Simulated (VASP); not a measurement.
Runs of VASP 6.6.1 on AgF. It takes space group Pm-3m (No. 221, cubic). The conventional cell has a = 2.976 Å, b = 2.976 Å, c = 2.976 Å, α = 90.00°, β = 90.00°, γ = 90.00°. Ag (site symmetry m-3m) has 8 F at 2.58 Å and 6 Ag at 2.98 Å within 3.4 Å. F (site symmetry m-3m) has 8 Ag at 2.58 Å and 6 F at 2.98 Å within 3.4 Å. 

```tsv
level	potentials or basis	k mesh	cutoff (eV)	gap on the mesh (eV)	pressure (GPa)
r2SCAN	VASP PAW PBE potentials, release 64 (Ag, F)	6 × 6 × 6	660	none	(a)
PBEsol	VASP PAW PBE potentials, release 64 (Ag, F)	6 × 6 × 6	600	none	-2.1
LDA	VASP PAW LDA potentials, release 64 (Ag, F)	8 × 8 × 8	600	none	-7.6
PBE	VASP PAW PBE potentials, release 64 (Ag, F)	6 × 6 × 6	600	none	4.7
```

Alike in all rows: task single point; no spin polarisation; cell as given; smearing fermi-dirac 0.02 eV.

Task: Estimate the missing entries.

Result: (a) 0.0.

Caveats: the structure was generated, so it needn't be the stable form of AgF; the PAW data sets were made with another functional, which shifts forces and pressure a little (at least some runs); semilocal functionals underestimate gaps, and a narrow one can read as zero (at least some runs); the cell stands under tension (at least some runs); the cell stands under pressure (at least some runs).

A k mesh can miss the band edges, and the runs leave out spin-orbit coupling on Ag.

A gap of «none» marks levels without a gap at the run's occupations.

Wall times with 2 atoms in the input: LDA single point, 5.5 s; PBE single point, 8 s; PBEsol single point, 12 s; r2SCAN single point, 40 s. They ran on one MPI rank of Intel Xeon (Emerald Rapids) or Intel Xeon 8481C. Launch command: `mpirun -np 1 vasp_std > vasp.out`. This isn't a like-for-like benchmark. The hosts were shared, so the times are rough.
